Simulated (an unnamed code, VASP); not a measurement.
# Two plane-wave programs on LuAlN2

POSCAR

```
LuAlN2
1.0
    1.5379708459      0.8879478819      4.9586523872
   -1.5379708459      0.8879478819      4.9586523872
    0.0000000000     -1.7758957637      4.9586523872
Al Lu N
1 1 2
Direct
    1.0000000000      0.0000000000      0.0000000000
    0.5000000000      0.5000000000      0.5000000000
    0.2595166144      0.2595166144      0.2595166144
    0.7404833856      0.7404833856      0.7404833856
```

The input INCAR.step1:

```
SYSTEM = LuAlN2
PREC     = Accurate       ! precision mode
ENCUT    = 520            ! plane-wave cutoff, eV
ISMEAR   = 0              ! smearing method
SIGMA    = 0.01           ! smearing width, eV
LREAL    = .False.        ! projectors in reciprocal space
LASPH    = .True.         ! aspherical terms in the spheres
NELM     = 80             ! most SCF steps
NBANDS   = 27             ! bands
GGA      = PE             ! functional
ALGO     = Normal         ! electronic algorithm
EDIFF    = 1E-4           ! SCF threshold, eV
LWAVE    = .True.         ! write WAVECAR
LCHARG   = .False.        ! write CHGCAR
```

File INCAR.step2:

```
SYSTEM = LuAlN2
PREC     = Accurate       ! precision mode
ENCUT    = 520            ! plane-wave cutoff, eV
EDIFF    = 1E-6           ! SCF threshold, eV
ISMEAR   = 0              ! smearing method
SIGMA    = 0.01           ! smearing width, eV
LREAL    = .False.        ! projectors in reciprocal space
LASPH    = .True.         ! aspherical terms in the spheres
NELM     = 80             ! most SCF steps
ALGO     = Normal         ! electronic algorithm
ISIF     = 2              ! what is computed and relaxed
LWAVE    = .False.        ! write WAVECAR
LCHARG   = .False.        ! write CHGCAR
METAGGA  = R2SCAN         ! meta-GGA
LMIXTAU  = .True.       
NBANDS   = 27             ! bands
ISTART   = 1
```

KPOINTS

```
regular mesh
0
Gamma
  8 8 8
  0 0 0
```

Input for the unnamed code:

```yaml
crystal:
  lattice:
    - [1.5379708459, 0.8879478819, 4.9586523872]
    - [-1.5379708459, 0.8879478819, 4.9586523872]
    - [0.0, -1.7758957637, 4.9586523872]
  atoms:
    - { symbol: Al, position: [1.0, 0.0, 0.0] }
    - { symbol: Lu, position: [0.5, 0.5, 0.5] }
    - { symbol: "N", position: [0.2595166144, 0.2595166144, 0.2595166144] }
    - { symbol: "N", position: [0.7404833856, 0.7404833856, 0.7404833856] }
kpoints:
  mp_grid: { grid: [8, 8, 8] }
hamiltonian:
  xc: r2scan
scf:
  occupations: { method: fixed }
  n_extra_bands: 5
output:
  forces: true
  stress: true
  eigenvalues: true
```

Alike in both runs: task single point; functional r2SCAN; k mesh 8 × 8 × 8; no spin polarisation.

```csv
,VASP,unnamed code
version,VASP 6.6.1,unnamed code
potentials or method,"VASP PAW PBE potentials, release 64 (Al, Lu, N)","plane waves, PAW"
plane-wave cutoff (eV),520,500
occupations,"gaussian, width 0.01 eV",fixed
valence electrons in the cell,38,38
```

The unnamed code gave:

```
gap on the k mesh at the Fermi level (eV)                     : 0.80
pressure (GPa)                                                : 15.5
traceless stress, the component that is largest in VASP (GPa) : 0.28
rms of the force components (eV/Å)                            : 0.092
```

**Question.** Which values does VASP return?

**Answer.** gap on the k mesh at the Fermi level (eV): 0.82; pressure (GPa): 16.7; traceless stress, the component that is largest in VASP (GPa): 0.39; rms of the force components (eV/Å): 0.153.

VASP's potentials were made for PBE, not for r2SCAN. Atom by atom the forces differ by 0.061 eV/Å (rms over components).

Neither program's run includes spin-orbit coupling.

Run times:

|  | unnamed code | VASP |
| --- | --- | --- |
| wall time | 4.2 s | not given |
| run on | 2 threads | 1 core |
| processor | Arm Neoverse V2 | Intel Xeon Platinum 8488C (Sapphire Rapids) |
| launch command | `dft run input.yaml --threads 2 --pin off --max-ram 2764MiB --backend cpu --events-out ev --progress --plain --runs-dir out` | `mpirun -np 1 vasp_std > vasp.out` |

Each time is that of a single run on a host shared with other jobs, which can slow it. A run may also have computed things that aren't shown. The unnamed code was a development build.
